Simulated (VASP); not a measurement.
Au, 2 atoms in the cell. Symmetry: Fd-3m, No. 227, cubic system. The conventional cell has a = 4.701 Å, b = 4.701 Å, c = 4.701 Å, α = 90.00°, β = 90.00°, γ = 90.00°. Within 2.7 Å of Au (site symmetry -43m) lie 4 Au at 2.04 Å. This isn't the form of Au at room conditions, which is fcc.

| Quantity | Value |
| --- | --- |
| Program | VASP 6.6.1 |
| Task | single point |
| Functional | PBEsol |
| Potentials or basis | VASP PAW PBE potentials, release 64 (Au) |
| Cutoff | 500 eV |
| k mesh | 14 × 14 × 14 |
| Occupations | fermi-dirac, width 0.08 eV |
| Spin | no spin polarisation |
| Dipole correction | no |
| Further INCAR settings | ALGO = Normal; EDIFF = 1e-06; NBANDS = 18 |

Potentials or basis: VASP PAW PBE potentials, release 64 (Au).

Command:

```bash
$ cat potpaw_PBE.64/Au/POTCAR > POTCAR
$ mpirun -np 1 vasp_std > vasp.out
```

Hardware: 1 thread of Intel Xeon 8481C, on a shared host.

How long does it take, and how much memory?

Wall time 36 s on 1 thread of Intel Xeon 8481C, on a shared host, peak memory 0.16 GiB. Counts: scf iterations 11, k points 104.
